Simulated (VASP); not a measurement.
Crystal: KBr.

```xyz
2
Lattice="0.1111 3.7994 3.7994 3.7994 0.1111 3.7994 3.7994 3.7994 0.1111" Properties=species:S:1:pos:R:3 pbc="T T T"
K     0.0249    0.0249    0.0249
Br    1.9026    1.9026    1.9026
```

This cell differs from its parent crystal: strain along [111] +4.5%.

Base run:

| Quantity | Value |
| --- | --- |
| Program | VASP 6.6.1 |
| Functional | PBE |
| Potentials or basis | VASP PAW PBE potentials, release 64 (K_sv, Br) |
| Cutoff | 520 eV |
| k mesh | 6 × 6 × 6 |
| Occupations | fermi-dirac, width 0.02 eV |
| Spin | no spin polarisation |

Its results: band gap on the k mesh 4.16 eV (least direct gap 4.18 eV); pressure -0.2 GPa; largest force 0.007 eV/Å.

**Question.** The run is repeated on the same cell with these changes: functional from PBE to r2SCAN; occupations from fermi-dirac, width 0.02 eV to gaussian, width 0.01 eV. What comes out?

**Answer.** Band gap on the k mesh 4.74 eV (least direct gap 4.75 eV); pressure -0.4 GPa; largest force 0.007 eV/Å.

Caveats: the structure was generated, so it needn't be the stable form of KBr; the PAW data sets were made with another functional, which shifts forces and pressure a little (at least some runs).

A k mesh can miss the band edges.

Wall times with 2 atoms in the input: PBE single point, 42 s; r2SCAN single point, 3.7 min. They ran on one MPI rank of Intel Xeon Platinum 8259CL (Skylake/Cascade Lake). Launch command: `mpirun -np 1 vasp_std > vasp.out`. Each time covers all that its run computed. The hosts were shared, so the times are rough.
